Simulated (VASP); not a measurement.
Write the native input for VASP 6.6.1 that does the following.

```yaml
Task: relaxation of cell and atoms
Functional: LDA
Potentials_or_basis: VASP PAW LDA potentials, release 64 (Hg, Te)
Cutoff: 600 eV
k_mesh: 9 × 9 × 9
Occupations: fermi-dirac, width 0.1 eV
Spin: no spin polarisation
Dipole_correction: no
Further_INCAR_settings: ALGO = Normal; EDIFF = 1e-06; IBRION = 2; EDIFFG = -0.01; NSW = 80; ISIF = 3
```

The structure of HgTe lies in POSCAR:

```
HgTe
1.0
    0.0000000000      3.1800000000      3.1800000000
    3.1800000000      0.0000000000      3.1800000000
    3.1800000000      3.1800000000      0.0000000000
Hg Te
1 1
Direct
    0.0000000000      0.0000000000      0.0000000000
    0.5000000000      0.5000000000      0.5000000000
```

These files were run (other wordings do the same):

INCAR

```
ALGO = Normal
EDIFF = 1E-6
EDIFFG = -0.01
ENCUT = 600
IBRION = 2
ISIF = 3
ISMEAR = -1
LASPH = T
LCHARG = F
LREAL = F
LWAVE = F
NELM = 100
NSW = 80
PREC = Accurate
SIGMA = 0.1
```

KPOINTS

```
k-points
0
Gamma
  9 9 9
```

Potentials or basis: VASP PAW LDA potentials, release 64 (Hg, Te).

The run is started by

```console
$ cat potpaw_LDA.64/Hg/POTCAR potpaw_LDA.64/Te/POTCAR > POTCAR
$ mpirun -np 1 vasp_std > vasp.out
```

Results of the run:

```json
{
 "Relaxed volume": "26.44 Å³/atom",
 "Relaxed cell": "a = 4.213 Å, b = 4.213 Å, c = 4.213 Å, α = 60.00°, β = 60.00°, γ = 60.00°",
 "Space group after relaxing (to 0.1 Å)": "Fm-3m (No. 225)",
 "Energy gained by relaxing": "166.8 meV/atom",
 "Ionic steps": "3",
 "Pressure after relaxing": "0.0 GPa",
 "Band gap on the k mesh": "zero (bands 9 and 10 overlap by 2.84 eV)"
}
```

Caveat: the volume moved by over 15 % at a fixed basis, so the end points are rough; spin-orbit coupling is left out, which moves the levels of the heavy elements.

It took 27 s on 1 thread of Intel(R) Xeon(R) 6975P-C (Granite Rapids) (shared host), peak memory 0.2 GiB.
